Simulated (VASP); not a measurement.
Set up this calculation in VASP 6.6.1, as the native input.

* Task: single point
* Functional: PBE
* Potentials or basis: VASP PAW PBE potentials, release 64 (Si)
* Cutoff: 520 eV
* k mesh: 13 × 13 × 13
* Occupations: fermi-dirac, width 0.05 eV
* Spin: no spin polarisation
* Dipole correction: no
* Further INCAR settings: ALGO = Normal; EDIFF = 1e-07; NBANDS = 11

The structure of Si lies in POSCAR:

```
Si
1.0
    0.0000000000      2.7349159646      2.7349159646
    2.7349159646      0.0000000000      2.7349159646
    2.7349159646      2.7349159646      0.0000000000
Si
2
Direct
    0.0000000000      0.0000000000      0.0310258162
    0.2500000000      0.2500000000      0.2500000000
```

This cell differs from its parent crystal: atom 1 (Si) moved by [0.084853, 0.084853, 0.0] A.

One way to write it, as run:

INCAR

```
PREC = Accurate ; ENCUT = 520
EDIFF = 1E-7 ; ISMEAR = -1
SIGMA = 0.05 ; LREAL = False
LASPH = True ; NELM = 100
ALGO = Normal ; ISIF = 2
LWAVE = False ; LCHARG = False
GGA = PE ; NBANDS = 11
```

KPOINTS

```
regular mesh
0
Gamma
  13 13 13
```

Potentials or basis: VASP PAW PBE potentials, release 64 (Si).

Command:

```sh
$ cat potpaw_PBE.64/Si/POTCAR > POTCAR
$ mpirun -np 1 vasp_std > vasp.out
```

Results of the run:

```json
{
 "Pressure": "0.4 GPa",
 "Largest force": "1.572 eV/Å",
 "Band gap on the k mesh": "zero (bands 4 and 5 overlap by 0.06 eV)"
}
```

Caveat: the cell differs from its parent crystal (atom 1 (Si) moved by [0.084853, 0.084853, 0.0] A); semilocal functionals underestimate gaps, and a narrow one can read as zero; forces of over 1 eV/Å act on the atoms, so gaps and moduli don't describe the material at rest.

Run time: 3.3 min on 1 thread of AMD EPYC 9R14 (Zen 4), on a shared host, peak memory 0.29 GiB.
